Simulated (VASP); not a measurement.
# AlBAs2 (P-4m2) in VASP: further runs, part 2 of 2

VASP 6.6.1. The steps go on from the part before.

**4. Relaxation of cell and atoms, PBE**

This run uses another cell than the first one, of 18.49 Å³/atom.

Contents of INCAR:

```
PREC = Accurate
ENCUT = 500
EDIFF = 1E-7
ISMEAR = 0
SIGMA = 0.02
LREAL = False
LASPH = True
NELM = 120
ALGO = Normal
ISIF = 3
LWAVE = False
LCHARG = False
GGA = PE
IBRION = 2
NSW = 100
EDIFFG = -0.01
GGA_COMPAT = False
NELMIN = 4
```

Contents of KPOINTS:

```
Automatic mesh
0
Gamma
  8 8 6
```

Contents of POSCAR:

```
AlBAs2
1.0
    3.6831125756      0.0000000000      0.0000000000
    0.0000000000      3.6831125756      0.0000000000
    0.0000000000      0.0000000000      5.4511207005
Al B As
1 1 2
Direct
    0.5000000000      0.5000000000      0.5000000000
    0.0000000000      0.0000000000      0.0000000000
    0.0000000000      0.5000000000      0.2119375132
    0.5000000000      0.0000000000      0.7880624868
```

Potentials or basis: VASP PAW PBE potentials, release 64 (Al, B, As).

Command:

```console
$ cat potpaw_PBE.64/Al/POTCAR potpaw_PBE.64/B/POTCAR potpaw_PBE.64/As/POTCAR > POTCAR
$ mpirun -np 1 vasp_std > vasp.out
```

OUTCAR:

```text
PREC = Accurate
   ENCUT = 500
   EDIFF = 1E-7
   ISMEAR = 0
   LREAL = False
   LASPH = True
   NELM = 120
   ISIF = 3
   GGA = PE
   IBRION = 2
   NSW = 100
   EDIFFG = -0.01
   NELMIN = 4

 ion  position               nearest neighbor table
   1  0.500  0.500  0.500-   3 2.42   4 2.42   4 2.42   3 2.42
   2  0.000  0.000  0.000-   3 2.17   4 2.17   3 2.17   4 2.17
   3  0.000  0.500  0.212-   2 2.17   2 2.17   1 2.42   1 2.42
   4  0.500  0.000  0.788-   2 2.17   2 2.17   1 2.42   1 2.42

  LATTYP: Found a simple tetragonal cell.
 ALAT       =     3.6831125756
 C/A-ratio  =     1.4800309761

  Lattice vectors:

 A1 = (   3.6831125756,   0.0000000000,   0.0000000000)
 A2 = (   0.0000000000,   3.6831125756,   0.0000000000)
 A3 = (   0.0000000000,   0.0000000000,   5.4511207005)

Analysis of symmetry for initial positions (statically):
=====================================================================
 Subroutine PRICEL returns:
 Original cell was already a primitive cell.

 Routine SETGRP: Setting up the symmetry group for a
 simple tetragonal supercell.

 Subroutine GETGRP returns: Found  8 space group operations
 (whereof  8 operations were pure point group operations)
 out of a pool of 16 trial point group operations.

The static configuration has the point symmetry D_2d.

Analysis of symmetry for dynamics (positions and initial velocities):
=====================================================================
 Subroutine PRICEL returns:
 Original cell was already a primitive cell.

 Routine SETGRP: Setting up the symmetry group for a
 simple tetragonal supercell.

 Subroutine GETGRP returns: Found  8 space group operations
 (whereof  8 operations were pure point group operations)
 out of a pool of 16 trial point group operations.

The dynamic configuration has the point symmetry D_2d.

[... 140 lines left out ...]
   NGX = 13   NGY = 13   NGZ = 19

--------------------------------------- Ionic step        1  -------------------------------------------

 number of electron      15.9999999 magnetization

 Free energy of the ion-electron system (eV)
  ---------------------------------------------------
  ext. energy  EPLUGINS =         0.00000000
  ---------------------------------------------------
  free energy    TOTEN  =       -19.93188641 eV

  energy without entropy =      -19.93188641  energy(sigma->0) =      -19.93188641

------------------------ aborting loop because EDIFF is reached ----------------------------------------

  FORCE on cell =-STRESS in cart. coord.  units (eV):
  Direction    XX          YY          ZZ          XY          YZ          ZX
  --------------------------------------------------------------------------------------
  -------------------------------------------------------------------------------------
  Total        0.0952847      0.0952847      0.1846361      0.0000000      0.0000000     -0.0000000
  in kB        2.0645157      2.0645157      4.0004741      0.0000000      0.0000000     -0.0000000
  external PRESSURE =       2.7098351 kB  Pullay stress =       0.0000000 kB
[... 63 lines left out ...]
--------------------------------------- Ionic step        3  -------------------------------------------

 number of electron      15.9999999 magnetization

 Free energy of the ion-electron system (eV)
  ---------------------------------------------------
  ext. energy  EPLUGINS =         0.00000000
  ---------------------------------------------------
  free energy    TOTEN  =       -19.93210400 eV

  energy without entropy =      -19.93210400  energy(sigma->0) =      -19.93210400

 E-fermi :   5.1618     XC(G=0):  -9.5939

 val. band max:        5.0349786030   @ k =   0.0000   0.0000   0.0000
 cond. band min:       5.6559006477   @ k =   0.5000   0.0000   0.5000
 fundamental gap:      0.6209220447
 Fermi energy:         5.1617947478

 k-point     1 :       0.0000    0.0000    0.0000
  band No.  band energies     occupation
      1      -8.6649      2.00000
      2      -5.8057      2.00000
      3      -2.2174      2.00000
      4       1.5382      2.00000
      5       1.5382      2.00000
      6       4.5500      2.00000
      7       5.0350      2.00000
      8       5.0350      2.00000
      9       5.7604      0.00000
     10       5.7777      0.00000
     11       7.9626      0.00000
     12       8.2663      0.00000
[... 331 lines left out ...]
 k-point    24 :       0.5000    0.1250    0.1667
  band No.  band energies     occupation
      1      -6.8180      2.00000
      2      -6.4887      2.00000
      3      -1.9185      2.00000
      4      -0.8318      2.00000
      5       1.3882      2.00000
      6       1.4964      2.00000
      7       2.0975      2.00000
      8       3.6206      2.00000
      9       7.2943      0.00000
     10       8.3325      0.00000
     11       8.3649      0.00000
     12       9.9029      0.00000

 [... further k-points ...]

------------------------ aborting loop because EDIFF is reached ----------------------------------------

  FORCE on cell =-STRESS in cart. coord.  units (eV):
  Direction    XX          YY          ZZ          XY          YZ          ZX
  --------------------------------------------------------------------------------------
  -------------------------------------------------------------------------------------
  Total       -0.0179739     -0.0179739      0.0223351      0.0000000      0.0000000      0.0000000
  in kB       -0.3882648     -0.3882648      0.4824722      0.0000000      0.0000000      0.0000000
  external PRESSURE =      -0.0980191 kB  Pullay stress =       0.0000000 kB
[... 19 lines left out ...]
  FREE ENERGIE OF THE ION-ELECTRON SYSTEM (eV)
  ---------------------------------------------------
  free  energy   TOTEN  =       -19.9321040031 eV

  energy  without entropy=      -19.9321040031  energy(sigma->0) =      -19.93210400

 reached required accuracy - stopping structural energy minimisation
```

CONTCAR:

```text
AlBAs2
   1.00000000000000
     3.6859357570657512    0.0000000000000000   -0.0000000000000000
     0.0000000000000000    3.6859357570657512    0.0000000000000000
    -0.0000000000000000    0.0000000000000000    5.4592173041406893
  Al              B               As
     1     1     2
Direct
     0.5000000000000000    0.5000000000000000    0.5000000000000000
     0.0000000000000000    0.0000000000000000    0.0000000000000000
     0.0000000000000000    0.5000000000000000    0.2118320302293728
     0.5000000000000000    0.0000000000000000    0.7881679697706271

  0.00000000E+00  0.00000000E+00  0.00000000E+00
  0.00000000E+00  0.00000000E+00  0.00000000E+00
  0.00000000E+00  0.00000000E+00  0.00000000E+00
  0.00000000E+00  0.00000000E+00  0.00000000E+00
```

Wall time 85 s (1 thread of Intel Xeon 8481C, shared host); peak memory 0.22 GiB.

Results:

```yaml
Free_energy: -19.9321 eV
Relaxed_volume: 18.54 Å³/atom
Relaxed_cell: a = 3.686 Å, b = 3.686 Å, c = 5.459 Å, α = 90.00°, β = 90.00°, γ = 90.00°
Space_group_after_relaxing_to_0.1_Å: P-4m2 (No. 115)
Energy_gained_by_relaxing: 0.1 meV/atom
Ionic_steps: 3
Pressure_after_relaxing: 0.0 GPa
Largest_force_after_relaxing: 0.004 eV/Å
Band_gap_on_the_k_mesh: 0.62 eV (least direct gap 0.73 eV)
```

Forces in eV/Å, atoms in the order of the input:
```
Al   0.000  0.000  0.000
B    0.000  0.000  0.000
As   0.000  0.000 -0.004
As   0.000  0.000  0.004
```

Stress tensor (GPa, compression positive):
```
-0.04  0.00  0.00
 0.00 -0.04  0.00
 0.00  0.00  0.05
```

Step by step:
| step | energy change (eV) | largest force (eV/Å) | pressure (GPa) | volume (Å³) |
| --- | --- | --- | --- | --- |
| 1 | 0.0000 | 0.0178 | 0.27 | 73.95 |
| 2 | -0.0002 | 0.0022 | -0.15 | 74.28 |
| 3 | -0.0002 | 0.0045 | -0.01 | 74.17 |

Final structure:
```yaml
crystal:
  lattice:
    - [3.68594, 0.00000, 0.00000]
    - [0.00000, 3.68594, 0.00000]
    - [0.00000, 0.00000, 5.45922]
  atoms:
    - { symbol: Al, position: [0.50000, 0.50000, 0.50000] }
    - { symbol: B, position: [0.00000, 0.00000, 0.00000] }
    - { symbol: As, position: [0.00000, 0.50000, 0.21183] }
    - { symbol: As, position: [0.50000, 0.00000, 0.78817] }
```

Caveat: semilocal functionals underestimate gaps, and a narrow one can read as zero. A k mesh can miss the band edges.

**5. Single point, PBE**

This run uses another cell than the first one, of 18.48 Å³/atom.

Contents of INCAR:

```
  PREC = Accurate
  ENCUT = 500
  EDIFF = 1E-6
  ISMEAR = 0
  SIGMA = 0.02
  LREAL = False
  LASPH = True
  NELM = 120
  ALGO = Normal
  ISIF = 2
  LWAVE = False
  LCHARG = False
  GGA = PE
  NBANDS = 16
  GGA_COMPAT = False
```

Contents of KPOINTS:

```
regular mesh
0
Gamma
  8 8 6
```

Contents of POSCAR:

```
AlBAs2
1.0
    3.6799797958      0.0000000000      0.0000000000
    0.0000000000      3.6799797958      0.0000000000
    0.0000000000      0.0000000000      5.4595852868
Al B As
1 1 2
Direct
    0.5000000000      0.5000000000      0.5000000000
    0.0000000000      0.0000000000      0.0000000000
    0.0000000000      0.5000000000      0.2116864427
    0.5000000000      0.0000000000      0.7883135573
```

Command:

```console
$ cat potpaw_PBE.64/Al/POTCAR potpaw_PBE.64/B/POTCAR potpaw_PBE.64/As/POTCAR > POTCAR
$ mpirun -np 1 vasp_std > vasp.out
```

Wall time 51 s (1 thread of Intel Xeon 8481C, shared host); peak memory 0.22 GiB.

It converged, with:

* Free energy: -19.9319 eV
* Pressure: 0.3 GPa
* Band gap on the k mesh: 0.62 eV (least direct gap 0.73 eV)

Forces in eV/Å, atoms in the order of the input:
```
Al   0.000  0.000  0.000
B    0.000  0.000  0.000
As   0.000  0.000  0.002
As   0.000  0.000 -0.002
```

Levels at points of the mesh, in eV from the valence-band top:
```
           k point  band 6  band 7  band 8  band 9  band 10  band 11
(0.00, 0.00, 0.00)   -0.50    0.00    0.00    0.73     0.74     2.94
(0.50, 0.00, 0.00)   -3.87   -2.51   -0.70    1.95     3.68     4.07
(0.50, 0.50, 0.00)   -3.52   -3.52   -2.86    0.88     0.88     1.24
(0.00, 0.00, 0.50)   -3.21   -1.04   -1.04    1.11     1.52     3.33
(0.50, 0.00, 0.50)   -1.80   -1.74   -0.61    0.62     2.18     3.33
(0.50, 0.50, 0.50)   -4.45   -4.16   -4.16    3.85     3.85     3.99
```

Caveat: semilocal functionals underestimate gaps, and a narrow one can read as zero. A k mesh can miss the band edges.

**6. The runs side by side**

```tsv
task	cell	k mesh	smearing	gap on the mesh (eV)	pressure (GPa)	relaxed volume (Å³/atom)	largest force (eV/Å)
relaxation of cell and atoms	relaxed from a = 3.690, b = 3.690, c = 5.219 Å, 4 atoms, atomic positions A	6 × 6 × 4	gaussian 0.1 eV	0.63	0.1	18.52	0.02
single point	a = 3.683, b = 3.683, c = 5.451 Å, 4 atoms, atomic positions B	6 × 6 × 4	gaussian 0.1 eV	0.63	0.3	-	0.02
relaxation of cell and atoms	relaxed from a = 3.683, b = 3.683, c = 5.451 Å, 4 atoms, atomic positions B	8 × 8 × 6	gaussian 0.02 eV	0.62	0.0	18.54	-
single point	a = 3.680, b = 3.680, c = 5.460 Å, 4 atoms, atomic positions C	8 × 8 × 6	gaussian 0.02 eV	0.62	0.3	-	-
```

Alike in all rows: level PBE; potentials or basis VASP PAW PBE potentials, release 64 (Al, B, As); no spin polarisation; cutoff (eV) 500.

Caveats: semilocal functionals underestimate gaps, and a narrow one can read as zero.

Total energies depend on the potentials used, so only differences within one code and one set of settings carry meaning.
